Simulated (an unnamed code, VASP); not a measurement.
## Two plane-wave programs on Al3BN2

```
Al B N
1.0
     2.87342    0.00000    0.00000
    -1.43671    2.48845    0.00000
     0.00000    0.00000    7.86000
Al B N
3 1 2
Direct
  0.33333 0.66667 0.69964
  0.66667 0.33333 0.30036
  0.00000 0.00000 0.00000
  0.00000 0.00000 0.50000
  0.33333 0.66667 0.14938
  0.66667 0.33333 0.85062
```

Change from the starting cell: species swapped into the NaFe2O3 type (P-3m1, No. 164).

Alike in both runs: task single point; functional PBE; k mesh 6 × 6 × 2; occupations gaussian, width 0.1 eV; collinear spin.

|  | VASP | unnamed code |
| --- | --- | --- |
| version | VASP 6.6.1 | unnamed code |
| potentials or method | VASP PAW PBE potentials, release 64 (Al, B, N) | scalar-relativistic, plane waves, PAW |
| plane-wave cutoff (eV) | 520 | 420 |
| valence electrons in the cell | 22 | 22 |

VASP gave:

- gap on the k mesh at the Fermi level (eV): none
- pressure (GPa): -0.3
- traceless stress, the component that is largest in VASP (GPa): 0.15
- rms of the force components (eV/Å): 0.009
- net moment per atom (μB): 0.06
- size of the moment on the site where the two differ most (μB): 0.15

Problem. Which values does the unnamed code return?

Solution. gap on the k mesh at the Fermi level (eV): none; pressure (GPa): -0.1; traceless stress, the component that is largest in VASP (GPa): 0.16; rms of the force components (eV/Å): 0.007; net moment per atom (μB): 0.06; size of the moment on the site where the two differ most (μB): 0.19.

Site moments also hang on the region over which each program counts them. Atom by atom the forces differ by 0.005 eV/Å (rms over components). A gap of «none» marks a metal or a gap that the smearing closes.

The k mesh is coarse, so the values compare programs but aren't converged.

Run times:

- unnamed code: 4.2 s of wall time on 1 thread of an Intel Xeon at 2.7 GHz, started by `dft run input.yaml --threads 1 --pin off --max-ram 2560MiB --backend cpu --events-out ev --progress --plain --runs-dir out`.

Each time is that of a single run on a host shared with other jobs, which can slow it. A time includes anything else that the run computed. The unnamed code was a development build. These times show the scale of the cost.
